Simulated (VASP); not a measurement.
# AlP in VASP: single point with PBE+D3(BJ)

Aim: the single point of AlP with PBE+D3(BJ).

Program: VASP 6.6.1. These are calculated values, not measurements. Logs are shortened: lines on timing, memory, paths and dates and some standing lists are left out, and cuts for length are marked.

## 1. The cell of the first run

The cell holds a slab with vacuum, 4 atoms: a = 3.926 Å, b = 3.926 Å, c = 17.518 Å, α = 90.00°, β = 90.00°, γ = 120.00°.

## 2. Single point, PBE+D3(BJ) (layers slid over each other)

Input file INCAR:

```
SYSTEM = AlP
ALGO = Normal
DIPOL = 0.5 0.5 0.374
EDIFF = 1E-6
ENCUT = 400
GGA = PE
GGA_COMPAT = .FALSE.
IDIPOL = 3
ISIF = 2
ISMEAR = 0
IVDW = 12
LASPH = .TRUE.
LCHARG = .FALSE.
LDIPOL = .TRUE.
LREAL = .FALSE.
LWAVE = .FALSE.
NBANDS = 16
NELM = 120
NELMDL = -8
PREC = Accurate
SIGMA = 0.05
```

Input file KPOINTS:

```
k-points
0
G
  9 9 1
  0 0 0
```

Input file POSCAR:

```
AlP
1.0
    3.9263063743      0.0000000000      0.0000000000
   -1.9631531871      3.4002810632      0.0000000000
    0.0000000000      0.0000000000     17.5175104706
Al P
2 2
Direct
    0.3333333333      0.6666666667      0.2573856167
    0.8333333333      1.0000000000      0.4919369385
    0.6666666667      0.3333333333      0.2568858176
    1.1666666667      0.6666666667      0.4914371394
```

Potentials or basis: VASP PAW PBE potentials, release 64 (Al, P).

Launch:

```
$ cat potpaw_PBE.64/Al/POTCAR potpaw_PBE.64/P/POTCAR > POTCAR
$ mpirun -np 1 vasp_std > vasp.out
```

OUTCAR:

```text
SYSTEM = AlP
   EDIFF = 1E-6
   ENCUT = 400
   GGA = PE
   ISIF = 2
   ISMEAR = 0
   IVDW = 12
   LASPH = .TRUE.
   LREAL = .FALSE.
   NELM = 120
   NELMDL = -8
   PREC = Accurate
 IVDW          = 12

 ion  position               nearest neighbor table
   1  0.333  0.667  0.257-   3 2.27   3 2.27   3 2.27
   2  0.833  0.000  0.492-   4 2.27   4 2.27   4 2.27
   3  0.667  0.333  0.257-   1 2.27   1 2.27   1 2.27
   4  0.167  0.667  0.491-   2 2.27   2 2.27   2 2.27

  LATTYP: Found a hexagonal cell.
 ALAT       =     3.9263063743
 C/A-ratio  =     4.4615750277

  Lattice vectors:

 A1 = (   3.9263063743,   0.0000000000,   0.0000000000)
 A2 = (  -1.9631531871,   3.4002810632,   0.0000000000)
 A3 = (   0.0000000000,   0.0000000000,  17.5175104706)

Analysis of symmetry for initial positions (statically):
=====================================================================
 Subroutine PRICEL returns:
 Original cell was already a primitive cell.

 Routine SETGRP: Setting up the symmetry group for a
 hexagonal supercell.

 Subroutine GETGRP returns: Found  1 space group operations
 (whereof  1 operations were pure point group operations)
 out of a pool of 24 trial point group operations.

The static configuration has the point symmetry C_1 .

Analysis of symmetry for dynamics (positions and initial velocities):
=====================================================================
 Subroutine PRICEL returns:
 Original cell was already a primitive cell.

 Routine SETGRP: Setting up the symmetry group for a
 hexagonal supercell.

 Subroutine GETGRP returns: Found  1 space group operations
 (whereof  1 operations were pure point group operations)
 out of a pool of 24 trial point group operations.

The dynamic configuration has the point symmetry C_1 .

 Subroutine INISYM returns: Found  1 space group operations
 (whereof  1 operations are pure point group operations),
 and found     1 'primitive' translations

----------------------------------------------------------------------------------------

                                     Primitive cell

  volume of cell :     233.8683

  direct lattice vectors                    reciprocal lattice vectors
     3.926306374  0.000000000  0.000000000     0.254692300  0.147046668  0.000000000
    -1.963153187  3.400281063  0.000000000     0.000000000  0.294093336  0.000000000
     0.000000000  0.000000000 17.517510471     0.000000000  0.000000000  0.057085737
[... 96 lines left out ...]
   POTIM  = 0.5000    time-step for ionic-motion
   TEBEG  =    0.0;   TEEND  =   0.0 temperature during run
   PSTRESS=    0.0 pullay stress
   NELECT =      16.0000    total number of electrons
   NUPDOWN=      -1.0000    fix difference up-down
   EMIN   =  10.00;   EMAX   =-10.00  energy-range for DOS
   EFERMI =   0.00;   METHOD = LEGACY
   ISMEAR =     0;   SIGMA  =   0.05  broadening in eV -4-tet -1-fermi 0-gaus
   EFERMI_NEDOS =   21; number of points for ismear=-14 and -15
   IALGO  =     38    algorithm
   IMIX   =      4    mixing-type and parameters
     AMIX     =   0.40;   BMIX     =  1.00
     AMIX_MAG =   1.60;   BMIX_MAG =  1.00
  volume/ion in A,a.u.               =      58.47       394.56
  Fermi-wavevector in a.u.,A,eV,Ry     =   0.669562  1.265289  6.099679  0.448314
  Thomas-Fermi vector in A             =   1.744815
   LORBIT       =      0    0 simple, 1 ext, 2 COOP (PROOUT), +10 PAW based schemes
   GGA     = PE    functional components
   LHFCALC =     F    Hartree Fock is set to
   AEXX    =    0.0000 exact exchange contribution
   IVDW    =    12    specifies the selected vdW correction
   LEPSILON=     F    determine dielectric tensor
   LRPA    =     F    only Hartree local field effects (RPA)
 non-spin polarized calculation
 Gauss-broadening in eV      SIGMA  =   0.05
  energy-cutoff  :      400.00
  volume of cell :      233.87
 maximum number of plane-waves:      4281
 NGX is ok and might be reduce to    28
   NGX = 13   NGY = 13   NGZ = 57

 number of electron      15.9999999 magnetization

 dipolmoment           0.000000      0.000000     -0.016318 electrons x Angstroem

 Free energy of the ion-electron system (eV)
  ---------------------------------------------------
  ext. energy  EPLUGINS =         0.00000000
  ---------------------------------------------------
  free energy    TOTEN  =       -18.69782711 eV

  energy without entropy =      -18.69782711  energy(sigma->0) =      -18.69782711

 E-fermi :  -1.5424     XC(G=0):  -4.1914

 val. band max:       -1.7642372365   @ k =   0.3333   0.3333   0.0000
 cond. band min:       0.3260540761   @ k =   0.4444   0.4444   0.0000
 fundamental gap:      2.0902913126
 Fermi energy:        -1.5423666675

 k-point     1 :       0.0000    0.0000    0.0000
  band No.  band energies     occupation
      1     -12.6016      2.00000
      2     -12.3732      2.00000
      3      -4.2989      2.00000
      4      -3.2650      2.00000
      5      -2.9059      2.00000
      6      -2.9050      2.00000
[... 433 lines left out ...]
      3      -6.7862      2.00000
      4      -6.5897      2.00000
      5      -4.2546      2.00000
      6      -4.0575      2.00000
[... 8 lines left out ...]
     15       4.8902      0.00000
     16       5.2963      0.00000

 [... further k-points ...]

------------------------ aborting loop because EDIFF is reached ----------------------------------------

 vacuum level on the upper side and lower side of the slab       (xc-potential included)        -0.247        -0.029

 Edisp (eV)   -0.67372

 E8    (eV) :    -0.2861

  FORCE on cell =-STRESS in cart. coord.  units (eV):
  Direction    XX          YY          ZZ          XY          YZ          ZX
  --------------------------------------------------------------------------------------
  -------------------------------------------------------------------------------------
  Total      -0.12069    -0.07907    -0.65250     0.09754     0.08950     0.15182
  in kB      -0.82680    -0.54169    -4.47010     0.66825     0.61313     1.04008
  external pressure =       -1.95 kB  Pullay stress =        0.00 kB

 VOLUME and BASIS-vectors are now :
 -----------------------------------------------------------------------------
  energy-cutoff  :      400.00
  volume of cell :      233.87
      direct lattice vectors                 reciprocal lattice vectors
     3.926306374  0.000000000  0.000000000     0.254692300  0.147046668  0.000000000
    -1.963153187  3.400281063  0.000000000     0.000000000  0.294093336  0.000000000
     0.000000000  0.000000000 17.517510471     0.000000000  0.000000000  0.057085737

 POSITION                                       TOTAL-FORCE (eV/Angst)
 -----------------------------------------------------------------------------------
     -0.00000      2.26685      4.50876        -0.016087      0.007183      0.139512
      3.27192      0.00000      8.61751        -0.029250      0.001783     -0.106625
      1.96315      1.13343      4.50000        -0.020919     -0.028873      0.014434
     -0.65438      2.26685      8.60876         0.066256      0.019908     -0.047322
 -----------------------------------------------------------------------------------
    total drift:                               -0.000146     -0.000112     -0.000230

  FREE ENERGIE OF THE ION-ELECTRON SYSTEM (eV)
  ---------------------------------------------------
  free  energy   TOTEN  =       -19.3715473270 eV

  energy  without entropy=      -19.3715473270  energy(sigma->0) =      -19.37154733

 vacuum level on the upper side and lower side of the slab         3.271         3.502
```

stdout:

```text
POSCAR found type information on POSCAR AlP
 POSCAR found :  2 types and       4 ions
 scaLAPACK will be used
 LDA part: xc-table for (Slater+PW92), standard interpolation
 POSCAR, INCAR and KPOINTS ok, starting setup
 FFT: planning ... GRIDC
 FFT: planning ... GRID_SOFT
 FFT: planning ... GRID
 WAVECAR not read
 entering main loop
```

Run time: 3.5 min. Hardware: 1 thread of Intel Xeon (Emerald Rapids), shared host; peak memory 0.33 GiB.

Results:

```
Free energy                : -19.3715 eV
Largest force              : 0.141 eV/Å
Band gap on the k mesh     : 2.09 eV (least direct gap 2.15 eV)
Dispersion energy per atom : -0.168 eV
```

Forces in eV/Å, atoms in the order of the input:
```
Al  -0.016  0.007  0.140
Al  -0.029  0.002 -0.107
P   -0.021 -0.029  0.014
P    0.066  0.020 -0.047
```

Levels at points of the mesh, in eV from the valence-band top:
| k point | band 6 | band 7 | band 8 | band 9 | band 10 | band 11 |
| --- | --- | --- | --- | --- | --- | --- |
| (0.00, 0.00, 0.00) | -1.14 | -0.95 | -0.94 | 2.13 | 2.56 | 4.35 |

Caveat: the cell differs from its parent crystal (layers slid over each other).
